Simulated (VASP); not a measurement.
# BP (F-43m) in VASP: further runs

BP is run at these levels: HSE06; tasks: single point.

All numbers are computed with VASP 6.6.1; they aren't measurements. Logs are shortened: lines on timing, memory, paths and dates and some standing lists are left out, and cuts for length are marked.

### Step 1. The cell of the first run

Symmetry: F-43m, No. 216, cubic system. Conventional cell: a = 4.355 Å, b = 4.355 Å, c = 4.355 Å, α = 90.00°, β = 90.00°, γ = 90.00°. Within 2.5 Å of B (site symmetry -43m) lie 4 P at 1.89 Å. Within 2.5 Å of P (site symmetry -43m) lie 4 B at 1.89 Å.

### Step 2. Single point, HSE06 (strain -4.0%)

File POSCAR:

```
BP
1.0
    0.0000000000      2.1775830422      2.1775830422
    2.1775830422      0.0000000000      2.1775830422
    2.1775830422      2.1775830422      0.0000000000
B P
1 1
Direct
    0.0000000000      0.0000000000      0.0000000000
    0.2500000000      0.2500000000      0.2500000000
```

File INCAR.step1:

```
SYSTEM = BP
  PREC = Accurate
  ENCUT = 520
  EDIFF = 1E-5
  ISMEAR = 0
  SIGMA = 0.01
  LREAL = .False.
  LASPH = .True.
  NELM = 100
  ALGO = Normal
  ISIF = 2
  LWAVE = .True.
  LCHARG = .False.
  NBANDS = 11
  GGA = PE
```

File INCAR.step2:

```
SYSTEM = BP
  PREC = Accurate
  ENCUT = 520
  EDIFF = 1E-7
  ISMEAR = 0
  SIGMA = 0.01
  LREAL = .False.
  LASPH = .True.
  NELM = 100
  ALGO = Normal
  ISIF = 2
  LWAVE = .False.
  LCHARG = .False.
  GGA = PE
  LHFCALC = .True.
  HFSCREEN = 0.2079
  PRECFOCK = Normal
  NBANDS = 11
  ISTART = 1
```

File KPOINTS:

```
Automatic mesh
0
Gamma
  6 6 6
  0 0 0
```

Potentials or basis: VASP PAW PBE potentials, release 64 (B, P).

Run with:

```bash
> cat potpaw_PBE.64/B/POTCAR potpaw_PBE.64/P/POTCAR > POTCAR
> cp INCAR.step1 INCAR
> mpirun -np 1 vasp_std > vasp.out
> cp INCAR.step2 INCAR
> mpirun -np 1 vasp_std > vasp.out
```

OUTCAR:

```text
SYSTEM = BP
   PREC = Accurate
   ENCUT = 520
   EDIFF = 1E-7
   ISMEAR = 0
   LREAL = .False.
   LASPH = .True.
   NELM = 100
   ISIF = 2
   GGA = PE
   LHFCALC = .True.
   HFSCREEN = 0.2079
   PRECFOCK = Normal
   ISTART = 1

 ion  position               nearest neighbor table
   1  0.000  0.000  0.000-   2 1.89   2 1.89   2 1.89   2 1.89
   2  0.250  0.250  0.250-   1 1.89   1 1.89   1 1.89   1 1.89

  LATTYP: Found a face centered cubic cell.
 ALAT       =     4.3551660844

  Lattice vectors:

 A1 = (   0.0000000000,   2.1775830422,   2.1775830422)
 A2 = (   2.1775830422,   0.0000000000,   2.1775830422)
 A3 = (   2.1775830422,   2.1775830422,   0.0000000000)

Analysis of symmetry for initial positions (statically):
=====================================================================
 Subroutine PRICEL returns:
 Original cell was already a primitive cell.

 Routine SETGRP: Setting up the symmetry group for a
 face centered cubic supercell.

 Subroutine GETGRP returns: Found 24 space group operations
 (whereof 24 operations were pure point group operations)
 out of a pool of 48 trial point group operations.

The static configuration has the point symmetry T_d .

Analysis of symmetry for dynamics (positions and initial velocities):
=====================================================================
 Subroutine PRICEL returns:
 Original cell was already a primitive cell.

 Routine SETGRP: Setting up the symmetry group for a
 face centered cubic supercell.

 Subroutine GETGRP returns: Found 24 space group operations
 (whereof 24 operations were pure point group operations)
 out of a pool of 48 trial point group operations.

The dynamic configuration has the point symmetry T_d .

 Subroutine INISYM returns: Found 24 space group operations
 (whereof 24 operations are pure point group operations),
 and found     1 'primitive' translations

----------------------------------------------------------------------------------------

                                     Primitive cell

  volume of cell :      20.6516

  direct lattice vectors                    reciprocal lattice vectors
     0.000000000  2.177583042  2.177583042    -0.229612369  0.229612369  0.229612369
     2.177583042  0.000000000  2.177583042     0.229612369 -0.229612369  0.229612369
     2.177583042  2.177583042  0.000000000     0.229612369  0.229612369 -0.229612369

  length of vectors
     3.079567471  3.079567471  3.079567471     0.397700288  0.397700288  0.397700288

  position of ions in fractional coordinates (direct lattice)
     0.000000000  0.000000000  0.000000000
     0.250000000  0.250000000  0.250000000

  ion indices of the primitive-cell ions
   primitive index   ion index
                 1           1
                 2           2

----------------------------------------------------------------------------------------

 KPOINTS: Automatic mesh

Automatic generation of k-mesh.
 Grid dimensions read from file:
 generate k-points for:    6    6    6

 Generating k-lattice:

  Cartesian coordinates                     Fractional coordinates (reciprocal lattice)
    -0.038268728  0.038268728  0.038268728     0.166666667  0.000000000  0.000000000
     0.038268728 -0.038268728  0.038268728     0.000000000  0.166666667  0.000000000
     0.038268728  0.038268728 -0.038268728     0.000000000  0.000000000  0.166666667

  Length of vectors
     0.066283381  0.066283381  0.066283381

  Shift w.r.t. Gamma in fractional coordinates (k-lattice)
     0.000000000  0.000000000  0.000000000

 Subroutine IBZKPT returns following result:
 ===========================================

 Found     16 irreducible k-points:

 Following reciprocal coordinates:
            Coordinates               Weight
  0.000000  0.000000  0.000000      1.000000
  0.166667  0.000000  0.000000      8.000000
  0.333333  0.000000  0.000000      8.000000
  0.500000  0.000000  0.000000      4.000000
  0.166667  0.166667  0.000000      6.000000
  0.333333  0.166667  0.000000     24.000000
[... 8 lines left out ...]
 -0.333333  0.333333  0.166667     24.000000
 -0.333333  0.500000  0.166667     12.000000
   k-points           NKPTS =     16   k-points in BZ     NKDIM =    216   number of bands    NBANDS=     11
   number of dos      NEDOS =    301   number of ions     NIONS =      2
   total plane-waves  NPLWV =  13824
   dimension x,y,z NGX =    24 NGY =   24 NGZ =   24
   dimension x,y,z NGXF=    48 NGYF=   48 NGZF=   48
   ions per type =               1   1
   NGX,Y,Z   is equivalent  to a cutoff of  12.96, 12.96, 12.96 a.u.
   NGXF,Y,Z  is equivalent  to a cutoff of  25.91, 25.91, 25.91 a.u.
 SYSTEM =  BP
   PREC   = accura    normal or accurate (medium, high low for compatibility)
   ISTART =      1    job   : 0-new  1-cont  2-samecut
   ICHARG =      0    charge: 1-file 2-atom 10-const
   ISPIN  =      1    spin polarized calculation?
   LNONCOLLINEAR =      F non collinear calculations
   LSORBIT =      F    spin-orbit coupling
   LASPH  =      T    aspherical Exc in radial PAW
   ENCUT  =  520.0 eV  38.22 Ry    6.18 a.u.   5.73  5.73  5.73*2*pi/ulx,y,z
   NELM   =    100;   NELMIN=  2; NELMDL=  0     # of ELM steps
   EDIFF  = 0.1E-06   stopping-criterion for ELM
   LREAL  =      F    real-space projection
   EDIFFG = 0.1E-05   stopping-criterion for IOM
   NSW    =      0    number of steps for IOM
   IBRION =     -1    ionic relax: 0-MD 1-quasi-New 2-CG
   NFREE  =      0    steps in history (QN), initial steepest desc. (CG)
   ISIF   =      2    stress and relaxation
   ISYM   =      3    0-nonsym 1-usesym 2-fastsym
   POTIM  = 0.5000    time-step for ionic-motion
   TEBEG  =    0.0;   TEEND  =   0.0 temperature during run
   PSTRESS=    0.0 pullay stress
   NELECT =       8.0000    total number of electrons
   NUPDOWN=      -1.0000    fix difference up-down
   EMIN   =  10.00;   EMAX   =-10.00  energy-range for DOS
   EFERMI =   0.00;   METHOD = LEGACY
   ISMEAR =     0;   SIGMA  =   0.01  broadening in eV -4-tet -1-fermi 0-gaus
   EFERMI_NEDOS =   21; number of points for ismear=-14 and -15
   IALGO  =     38    algorithm
   IMIX   =      1    mixing-type and parameters
     AMIX     =   0.40;   BMIX     =  1.00
     AMIX_MAG =   1.60;   BMIX_MAG =  1.00
  volume/ion in A,a.u.               =      10.33        69.68
  Fermi-wavevector in a.u.,A,eV,Ry     =   1.193402  2.255203 19.377531  1.424208
  Thomas-Fermi vector in A             =   2.329417
   LORBIT       =      0    0 simple, 1 ext, 2 COOP (PROOUT), +10 PAW based schemes
   GGA     = PE    functional components
   LHFCALC =     T    Hartree Fock is set to
   PRECFOCK=normal    Normal, Fast or Accurate (Low or Medium for compatibility)
   ENCUT4O =  -1.0   cutoff for four orbital integrals eV
   NKREDX  =     1    reduce k-point grid by
   NKREDY  =     1    reduce k-point grid by
   NKREDZ  =     1    reduce k-point grid by
   AEXX    =    0.2500 exact exchange contribution
   HFSCREEN=    0.2079 screening length (either q_TF or 0.3 A-1)
   HFSCREENC=   0.2079 screening length for correlation (either q_TF or 0.3 A-1)
   ENCUTFOCK=  -1.0 apply spherical cutoff to Coloumb kernel
   IVDW    =     0    specifies the selected vdW correction
   LEPSILON=     F    determine dielectric tensor
   LRPA    =     F    only Hartree local field effects (RPA)
 non-spin polarized calculation
 Gauss-broadening in eV      SIGMA  =   0.01
  energy-cutoff  :      520.00
  volume of cell :       20.65
 maximum number of plane-waves:       568
  NGX = 18; NGY = 18; NGZ = 18

 number of electron       7.9999999 magnetization

 Free energy of the ion-electron system (eV)
  ---------------------------------------------------
  ext. energy  EPLUGINS =         0.00000000
  ---------------------------------------------------
  free energy    TOTEN  =       -14.65782266 eV

  energy without entropy =      -14.65782266  energy(sigma->0) =      -14.65782266

 E-fermi :   8.6350     XC(G=0):  -9.4195

 val. band max:        8.5249952311   @ k =   0.0000   0.0000   0.0000
 cond. band min:      10.3235650996   @ k =   0.5000   0.5000   0.0000
 fundamental gap:      1.7985698684
 Fermi energy:         8.6349679070

 k-point     1 :       0.0000    0.0000    0.0000
  band No.  band energies     occupation
      1      -9.7931      2.00000
      2       8.5250      2.00000
      3       8.5250      2.00000
      4       8.5250      2.00000
      5      13.0915      0.00000
      6      13.0915      0.00000
      7      13.0915      0.00000
      8      19.2460      0.00000
      9      22.0998      0.00000
     10      22.3922      0.00000
     11      22.3922      0.00000

 k-point     2 :       0.1667    0.0000    0.0000
  band No.  band energies     occupation
      1      -9.1904      2.00000
      2       5.2083      2.00000
      3       7.7457      2.00000
      4       7.7457      2.00000
      5      14.0023      0.00000
      6      14.1514      0.00000
      7      14.1514      0.00000
      8      20.1491      0.00000
      9      20.9665      0.00000
     10      20.9665      0.00000
     11      23.5827      0.00000

 k-point     3 :       0.3333    0.0000    0.0000
  band No.  band energies     occupation
      1      -7.4506      2.00000
      2       0.4735      2.00000
      3       6.7818      2.00000
      4       6.7818      2.00000
      5      14.1366      0.00000
      6      14.6122      0.00000
      7      14.6122      0.00000
      8      20.6109      0.00000
      9      22.2746      0.00000
     10      22.2746      0.00000
     11      24.7495      0.00000
[... 155 lines left out ...]
 k-point    15 :      -0.3333    0.3333    0.1667
  band No.  band energies     occupation
      1      -4.1938      2.00000
      2      -1.2299      2.00000
      3       1.8917      2.00000
      4       3.6498      2.00000
      5      13.9786      0.00000
      6      15.7860      0.00000
      7      19.1731      0.00000
      8      19.8505      0.00000
      9      21.3178      0.00000
     10      26.1092      0.00000
     11      29.4593      0.00000

 k-point    16 :      -0.3333    0.5000    0.1667
  band No.  band energies     occupation
      1      -3.3700      2.00000
      2      -1.2824      2.00000
      3       2.0302      2.00000
      4       2.1411      2.00000
      5      13.2356      0.00000
      6      14.1460      0.00000
      7      19.8649      0.00000
      8      20.6692      0.00000
      9      24.1211      0.00000
     10      27.6644      0.00000
     11      28.5178      0.00000

------------------------ aborting loop because EDIFF is reached ----------------------------------------

  FORCE on cell =-STRESS in cart. coord.  units (eV):
  Direction    XX          YY          ZZ          XY          YZ          ZX
  --------------------------------------------------------------------------------------
  -------------------------------------------------------------------------------------
  Total        3.0799433      3.0799433      3.0799433      0.0000000      0.0000000     -0.0000000
  in kB      238.9456547    238.9456547    238.9456547      0.0000000      0.0000000     -0.0000000
  external PRESSURE =     238.9456547 kB  Pullay stress =       0.0000000 kB

 VOLUME and BASIS-vectors are now :
 -----------------------------------------------------------------------------
  energy-cutoff  :      520.00
  volume of cell :       20.65
      direct lattice vectors                 reciprocal lattice vectors
     0.000000000  2.177583042  2.177583042    -0.229612369  0.229612369  0.229612369
     2.177583042  0.000000000  2.177583042     0.229612369 -0.229612369  0.229612369
     2.177583042  2.177583042  0.000000000     0.229612369  0.229612369 -0.229612369

 POSITION                                       TOTAL-FORCE (eV/Angst)
 -----------------------------------------------------------------------------------
      0.00000      0.00000      0.00000        -0.000000      0.000000      0.000000
      1.08879      1.08879      1.08879         0.000000     -0.000000     -0.000000
 -----------------------------------------------------------------------------------
    total drift:                               -0.000000     -0.000000     -0.000000

  FREE ENERGIE OF THE ION-ELECTRON SYSTEM (eV)
  ---------------------------------------------------
  free  energy   TOTEN  =       -14.6578226581 eV

  energy  without entropy=      -14.6578226581  energy(sigma->0) =      -14.65782266
```

It took 6.3 min on 1 thread of Intel Xeon Platinum 8488C (Sapphire Rapids), shared host; peak memory 0.24 GiB.

Results:

```
Free energy            : -14.6578 eV
Pressure               : 23.9 GPa
Band gap on the k mesh : 1.80 eV (least direct gap 4.57 eV)
```

Levels at points of the mesh, in eV from the valence-band top:
```csv
k point,band 2,band 3,band 4,band 5,band 6,band 7
"(0.00, 0.00, 0.00)",0.00,0.00,0.00,4.57,4.57,4.57
"(0.50, 0.00, 0.00)",-10.99,-2.09,-2.09,5.56,5.81,5.81
"(0.50, 0.50, 0.00)",-10.28,-5.02,-5.02,1.80,2.31,15.07
```

Caveat: the cell differs from its parent crystal (strain -4.0%); the cell stands under pressure; the PAW data sets were made with another functional, which shifts forces and pressure a little.

(Part 1 of 2 ends here.)
